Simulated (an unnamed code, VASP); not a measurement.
**One calculation of In2O3, two programs**

```
In O
1.0
     2.75810    1.59239    4.86369
    -2.75810    1.59239    4.86369
     0.00000   -3.18478    4.86369
In O
4 6
Direct
  0.64288 0.64288 0.64288
  0.85712 0.85712 0.85712
  0.35712 0.35712 0.35712
  0.14288 0.14288 0.14288
  0.04650 0.75000 0.45350
  0.75000 0.45350 0.04650
  0.45350 0.04650 0.75000
  0.95350 0.25000 0.54650
  0.54650 0.95350 0.25000
  0.25000 0.54650 0.95350
```

Alike in both runs: task relaxation of cell and atoms; functional PBE; k mesh 6 × 6 × 6; occupations gaussian, width 0.02 eV; no spin polarisation.

|  | VASP | unnamed code |
| --- | --- | --- |
| version | VASP 6.6.1 | unnamed code |
| potentials or method | VASP PAW PBE potentials, release 64 (In_d, O) | scalar-relativistic, plane waves, PAW |
| plane-wave cutoff (eV) | 600 | 420 |
| valence electrons in the cell | 88 | 88 |

The unnamed code gave:

```
gap on the k mesh at the Fermi level, each at its own relaxed structure (eV)  : 0.97
relaxed volume (Å³/atom)                                                      : 13.24
relaxed length of the cell vector where the two differ most in proportion (Å) : 5.879
```

Q: Estimate VASP's values.

A: gap on the k mesh at the Fermi level, each at its own relaxed structure (eV): 0.95; relaxed volume (Å³/atom): 13.27; relaxed length of the cell vector where the two differ most in proportion (Å): 5.881.

Cost of the runs:

|  | VASP | unnamed code |
| --- | --- | --- |
| wall time | not given | 34 s |
| run on | 2 cores (one MPI rank each) | 4 threads |
| processor | Intel Xeon 6975P-C (Granite Rapids) | Arm Neoverse V1 |
| launch command | `mpirun -np 2 vasp_std > vasp.out` | `dft run input.yaml --threads 4 --pin off --max-ram 10240MiB --backend cpu --events-out ev --progress --plain --runs-dir out` |

Each time is that of a single run on a host shared with other jobs, which can slow it. The unnamed code's time covers its whole relaxation, of 8 steps. The unnamed code was a development build.
